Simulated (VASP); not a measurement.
# TaW5 (P4/mmm) in VASP: a series of runs, part 2 of 2

VASP 6.6.1. The steps go on from the part before.

## 3. Single point, PBE

The input, INCAR:

```
PREC = Accurate
ENCUT = 500
EDIFF = 1E-6
ISMEAR = -1
SIGMA = 0.15
LREAL = False
LASPH = True
NELM = 120
ALGO = Normal
ISIF = 2
LWAVE = False
LCHARG = False
GGA = PE
NBANDS = 50
GGA_COMPAT = False
```

The input, KPOINTS:

```
regular mesh
0
Gamma
  12 12 4
```

The input, POSCAR:

```
TaW5
1.0
    3.1991982944      0.0000000000      0.0000000000
    0.0000000000      3.1991982944      0.0000000000
    0.0000000000      0.0000000000      9.6322972306
Ta W
1 5
Direct
    0.5000000000      0.5000000000      0.5000000000
    0.0000000000      0.0000000000      0.0000000000
    0.5000000000      0.5000000000      0.1653039312
    0.0000000000      0.0000000000      0.3284744899
    0.0000000000      0.0000000000      0.6715255101
    0.5000000000      0.5000000000      0.8346960688
```

Potentials or basis: VASP PAW PBE potentials, release 64 (Ta_pv, W_sv).

The run is started by

```bash
$ cat potpaw_PBE.64/Ta_pv/POTCAR potpaw_PBE.64/W_sv/POTCAR > POTCAR
$ mpirun -np 1 vasp_std > vasp.out
```

OUTCAR:

```text
PREC = Accurate
   ENCUT = 500
   EDIFF = 1E-6
   ISMEAR = -1
   LREAL = False
   LASPH = True
   NELM = 120
   ISIF = 2
   GGA = PE

 ion  position               nearest neighbor table
   1  0.500  0.500  0.500-   4 2.80   5 2.80   4 2.80   5 2.80   4 2.80   5 2.80   4 2.80   5 2.80
                             3 3.22   6 3.22
   2  0.000  0.000  0.000-   3 2.77   6 2.77   3 2.77   6 2.77   3 2.77   6 2.77   3 2.77   6 2.77
                             5 3.16   4 3.16
   3  0.500  0.500  0.165-   4 2.75   4 2.75   4 2.75   4 2.75   2 2.77   2 2.77   2 2.77   2 2.77
                             6 3.18   1 3.22
   4  0.000  0.000  0.328-   3 2.75   3 2.75   3 2.75   3 2.75   1 2.80   1 2.80   1 2.80   1 2.80
                             2 3.16   5 3.30
   5  0.000  0.000  0.672-   6 2.75   6 2.75   6 2.75   6 2.75   1 2.80   1 2.80   1 2.80   1 2.80
                             2 3.16   4 3.30
   6  0.500  0.500  0.835-   5 2.75   5 2.75   5 2.75   5 2.75   2 2.77   2 2.77   2 2.77   2 2.77
                             3 3.18   1 3.22

  LATTYP: Found a simple tetragonal cell.
 ALAT       =     3.1991982944
 C/A-ratio  =     3.0108472011

  Lattice vectors:

 A1 = (   3.1991982944,   0.0000000000,   0.0000000000)
[... 190 lines left out ...]
 Fermi energy:        10.0463363170

 k-point     1 :       0.0000    0.0000    0.0000
  band No.  band energies     occupation
      1     -64.0156      2.00000
      2     -63.9187      2.00000
      3     -63.8660      2.00000
      4     -63.6399      2.00000
      5     -63.6382      2.00000
      6     -28.4327      2.00000
[... 1261 lines left out ...]
     49      13.3593      0.00000
     50      13.4017      0.00000

 [... further k-points ...]

------------------------ aborting loop because EDIFF is reached ----------------------------------------

  FORCE on cell =-STRESS in cart. coord.  units (eV):
  Direction    XX          YY          ZZ          XY          YZ          ZX
  --------------------------------------------------------------------------------------
  -------------------------------------------------------------------------------------
  Total        0.2551114      0.2551114      0.2583449      0.0000000      0.0000000      0.0000000
  in kB        4.1459898      4.1459898      4.1985403      0.0000000      0.0000000      0.0000000
  external PRESSURE =       4.1635067 kB  Pullay stress =       0.0000000 kB

 VOLUME and BASIS-vectors are now :
 -----------------------------------------------------------------------------
  energy-cutoff  :      500.00
  volume of cell :       98.59
      direct lattice vectors                 reciprocal lattice vectors
     3.199198294  0.000000000  0.000000000     0.312578311  0.000000000  0.000000000
     0.000000000  3.199198294  0.000000000     0.000000000  0.312578311  0.000000000
     0.000000000  0.000000000  9.632297231     0.000000000  0.000000000  0.103817394

 POSITION                                       TOTAL-FORCE (eV/Angst)
 -----------------------------------------------------------------------------------
      1.59960      1.59960      4.81615         0.000000      0.000000      0.000000
      0.00000      0.00000      0.00000         0.000000      0.000000      0.000000
      1.59960      1.59960      1.59226         0.000000     -0.000000     -0.000389
      0.00000      0.00000      3.16396         0.000000      0.000000      0.012503
      0.00000      0.00000      6.46833         0.000000      0.000000     -0.012503
      1.59960      1.59960      8.04004        -0.000000     -0.000000      0.000389
 -----------------------------------------------------------------------------------
    total drift:                                0.000000     -0.000000      0.000000

  FREE ENERGIE OF THE ION-ELECTRON SYSTEM (eV)
  ---------------------------------------------------
  free  energy   TOTEN  =       -77.0562546739 eV

  energy  without entropy=      -76.8690880759  energy(sigma->0) =      -76.96267137
```

OSZICAR:

```text
N       E                     dE             d eps       ncg     rms          rms(c)
DAV:   1     0.105061175370E+04    0.10506E+04   -0.44036E+04  8408   0.182E+03
DAV:   2    -0.130573862814E+02   -0.10637E+04   -0.10333E+04  8616   0.595E+02
DAV:   3    -0.783778935284E+02   -0.65321E+02   -0.61337E+02  9882   0.136E+02
DAV:   4    -0.807260258552E+02   -0.23481E+01   -0.22547E+01 10158   0.223E+01
DAV:   5    -0.807876742552E+02   -0.61648E-01   -0.61430E-01 10184   0.348E+00    0.470E+01
DAV:   6    -0.779427108015E+02    0.28450E+01   -0.56764E+00 10820   0.170E+01    0.194E+01
DAV:   7    -0.778589123129E+02    0.83798E-01   -0.70315E+00 10828   0.183E+01    0.437E+00
DAV:   8    -0.770451890915E+02    0.81372E+00   -0.28546E+00 11050   0.110E+01    0.138E+00
DAV:   9    -0.770644464103E+02   -0.19257E-01   -0.34602E-01 10496   0.266E+00    0.136E+00
DAV:  10    -0.770577571662E+02    0.66892E-02   -0.60640E-02 10822   0.160E+00    0.424E-01
DAV:  11    -0.770565706294E+02    0.11865E-02   -0.46916E-03 10680   0.535E-01    0.247E-01
DAV:  12    -0.770564656857E+02    0.10494E-03   -0.43107E-03 10912   0.399E-01    0.240E-01
DAV:  13    -0.770562595585E+02    0.20613E-03   -0.12572E-03 10596   0.249E-01    0.679E-02
DAV:  14    -0.770562598048E+02   -0.24626E-06   -0.49211E-05 10314   0.531E-02    0.174E-02
DAV:  15    -0.770562543414E+02    0.54634E-05   -0.65571E-06  9790   0.184E-02    0.491E-03
DAV:  16    -0.770562546739E+02   -0.33243E-06   -0.64938E-07  5784   0.613E-03
   1 F= -.77056255E+02 E0= -.76962671E+02  d E =-.187167E+00
```

It took 10 min on 1 thread of Oxide Virtual Turin-like, shared host; peak memory 0.36 GiB.

Results:

- Free energy: -77.0563 eV
- Pressure: 0.4 GPa
- Largest force: 0.013 eV/Å
- Band gap on the k mesh: zero (an odd number of electrons rules out a gap without spin polarisation)

Forces in eV/Å, atoms in the order of the input:
```
Ta   0.000  0.000  0.000
W    0.000  0.000  0.000
W    0.000  0.000  0.000
W    0.000  0.000  0.013
W    0.000  0.000 -0.013
W    0.000  0.000  0.000
```

Levels at points of the mesh, in eV from the Fermi level:
```csv
k point,band 38,band 39,band 40,band 41,band 42,band 43,band 44,band 45
"(0.00, 0.00, 0.00)",-0.48,-0.48,-0.37,-0.22,0.14,0.76,1.19,1.19
"(0.50, 0.00, 0.00)",-0.64,-0.50,-0.25,-0.22,0.03,0.13,1.57,1.75
"(0.50, 0.50, 0.00)",-1.35,-1.35,0.95,0.95,2.33,2.36,3.03,3.06
"(0.00, 0.00, 0.50)",-0.80,-0.25,-0.21,-0.21,0.16,0.16,1.52,1.58
"(0.50, 0.00, 0.50)",-1.23,-0.94,0.63,0.65,0.73,0.91,0.93,0.96
"(0.50, 0.50, 0.50)",-0.05,-0.05,0.16,0.16,2.39,2.42,2.91,2.93
```

Caveat: spin-orbit coupling is left out, which moves the levels of the heavy elements.

## 4. Single point, PBE

The input, INCAR:

```
SYSTEM = TaW5
PREC = Accurate ; ENCUT = 500
EDIFF = 1E-6 ; ISMEAR = -5
SIGMA = 0.15 ; LREAL = .False.
LASPH = .True. ; NELM = 120
ALGO = Normal ; ISIF = 2
LWAVE = .False. ; LCHARG = .False.
GGA = PE ; NBANDS = 50
GGA_COMPAT = .False.
```

The input, KPOINTS:

```
regular mesh
0
Gamma
  12 12 4
  0 0 0
```

POSCAR is that of step 3.

The run is started by

```bash
$ cat potpaw_PBE.64/Ta_pv/POTCAR potpaw_PBE.64/W_sv/POTCAR > POTCAR
$ mpirun -np 1 vasp_std > vasp.out
```

It took 10 min on 1 thread of Oxide Virtual Turin-like, shared host; peak memory 0.38 GiB.

It converged, with:

```yaml
Free_energy: -76.9654 eV
Pressure: 0.5 GPa
Largest_force: 0.014 eV/Å
Band_gap_on_the_k_mesh: zero (an odd number of electrons rules out a gap without spin polarisation)
```

Forces on the atoms (eV/Å):
```
Ta   0.000  0.000  0.000
W    0.000  0.000  0.000
W    0.000  0.000 -0.014
W    0.000  0.000  0.010
W    0.000  0.000 -0.010
W    0.000  0.000  0.014
```

Stress tensor (GPa, compression positive):
```
0.45 0.00 0.00
0.00 0.45 0.00
0.00 0.00 0.72
```

Levels at points of the mesh, in eV from the Fermi level:
| k point | band 38 | band 39 | band 40 | band 41 | band 42 | band 43 | band 44 | band 45 |
| --- | --- | --- | --- | --- | --- | --- | --- | --- |
| (0.00, 0.00, 0.00) | -0.47 | -0.47 | -0.36 | -0.21 | 0.15 | 0.77 | 1.20 | 1.20 |
| (0.50, 0.00, 0.00) | -0.63 | -0.49 | -0.24 | -0.22 | 0.04 | 0.14 | 1.57 | 1.75 |
| (0.50, 0.50, 0.00) | -1.34 | -1.34 | 0.96 | 0.96 | 2.34 | 2.36 | 3.03 | 3.07 |
| (0.00, 0.00, 0.50) | -0.79 | -0.24 | -0.20 | -0.20 | 0.17 | 0.17 | 1.52 | 1.59 |
| (0.50, 0.00, 0.50) | -1.23 | -0.92 | 0.64 | 0.66 | 0.73 | 0.92 | 0.93 | 0.97 |
| (0.50, 0.50, 0.50) | -0.04 | -0.04 | 0.18 | 0.18 | 2.39 | 2.42 | 2.91 | 2.94 |

Caveat: spin-orbit coupling is left out, which moves the levels of the heavy elements; tetrahedron occupations give inexact forces and stress in metals.

## 5. The runs side by side

```tsv
cell	smearing	gap on the mesh (eV)	pressure (GPa)	largest force (eV/Å)
a = 3.198, b = 3.198, c = 9.633 Å, 6 atoms, atomic positions A	gaussian 0.1 eV	none	0.4	0.01
a = 3.199, b = 3.199, c = 9.632 Å, 6 atoms, atomic positions B	fermi-dirac 0.15 eV	none	0.4	0.01
a = 3.199, b = 3.199, c = 9.632 Å, 6 atoms, atomic positions B	tetrahedron	none	0.5	0.01
```

Alike in all rows: task single point; level PBE; potentials or basis VASP PAW PBE potentials, release 64 (Ta_pv, W_sv); no spin polarisation; k mesh 12 × 12 × 4; cutoff (eV) 500.

Caveats: spin-orbit coupling is left out, which moves the levels of the heavy elements; tetrahedron occupations give inexact forces and stress in metals (at least some runs).

Absolute energies hang on the potentials; compare differences alone.
